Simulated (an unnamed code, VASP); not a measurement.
# One calculation of ZrC, two programs

```
Zr C
1.0
     0.00000    2.38244    2.38244
     2.38244    0.00000    2.38244
     2.38244    2.38244    0.00000
Zr C
1 1
Direct
  0.00000 0.00000 0.00000
  0.50000 0.50000 0.50000
```

Alike in both runs: functional PBE; k mesh 7 × 7 × 7; no spin polarisation; Hubbard terms Zr d U = 5.0 eV.

The unnamed code relaxed the structure, and its values are those at the end. VASP's run is a single point on that final structure, the one shown.

```csv
,VASP,unnamed code
version,VASP 6.6.1,unnamed code
potentials or method,"VASP PAW PBE potentials, release 64 (Zr_sv, C), cutoff 600 eV",PAW plane waves
occupations,"fermi-dirac, width 0.1 eV",fermi-dirac
valence electrons in the cell,16,16
```

|  | VASP | unnamed code | unnamed code less VASP |
| --- | --- | --- | --- |
| gap on the k mesh at the Fermi level (eV) | none | none | - |
| pressure (GPa) | 5.6 | 0.0 | -5.63 |

The programs project onto different local orbitals, so the same U acts differently, and such runs can settle in different states. A gap of «none» marks a metal or a gap that the smearing closes. The unnamed code's warnings: filled band counts differ across k points, force scf threshold loose, stress scf threshold loose.

Cost of the runs:

|  | unnamed code | VASP |
| --- | --- | --- |
| wall time | 10 s | not given |
| run on | 1 thread | 1 core |
| processor | Intel Xeon Platinum 8259CL (Skylake/Cascade Lake) | Intel Xeon 8259CL |
| launch command | `dft run input.yaml --threads 1 --pin off --max-ram 2560MiB --backend cpu --events-out ev --progress --plain --runs-dir out` | `mpirun -np 1 vasp_std > vasp.out` |

Each run was timed once on a host shared with other jobs, which can slow it. The unnamed code's time covers its whole relaxation, of 8 steps. The unnamed code was a development build. These times show the scale of the cost.
